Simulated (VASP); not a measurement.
A run of VASP 6.6.1:

The input INCAR:

```
PREC = Accurate ; ENCUT = 400
EDIFF = 1E-6 ; ISMEAR = 1
SIGMA = 0.1 ; LREAL = False
LASPH = True ; NELM = 120
ALGO = Normal ; ISIF = 2
LWAVE = False ; LCHARG = False
LDIPOL = True ; IDIPOL = 3
DIPOL = 0.5 0.5 0.681 ; GGA = PE
IVDW = 12 ; NBANDS = 14
GGA_COMPAT = False ; NELMDL = -8
```

Contents of KPOINTS:

```
regular mesh
0
Gamma
  15 15 1
```

File POSCAR:

```
Al
1.0
    1.4511908816      2.5135363384      0.0000000000
   -2.9023817632      0.0000000000      0.0000000000
    0.0000000000      0.0000000000     29.4300269830
Al
4
Direct
    0.6666666667      0.3333333333      0.5659715907
    0.3333333333      0.6666666667      0.6433900325
    0.0000000000      0.0000000000      0.7187609706
    0.6666666667      0.3333333333      0.7963865459
```

Potentials or basis: VASP PAW PBE potentials, release 64 (Al).

The run is started by

```sh
$ cat potpaw_PBE.64/Al/POTCAR > POTCAR
$ mpirun -np 1 vasp_std > vasp.out
```

Hardware: 1 thread of Intel(R) Xeon(R) Processor (Emerald Rapids) (shared host).

Problem. Estimate the wall time of this run.

Solution. Wall time 2.1 min on 1 thread of Intel(R) Xeon(R) Processor (Emerald Rapids) (shared host), peak memory 0.27 GiB. Counts: scf iterations 26, k points 27.
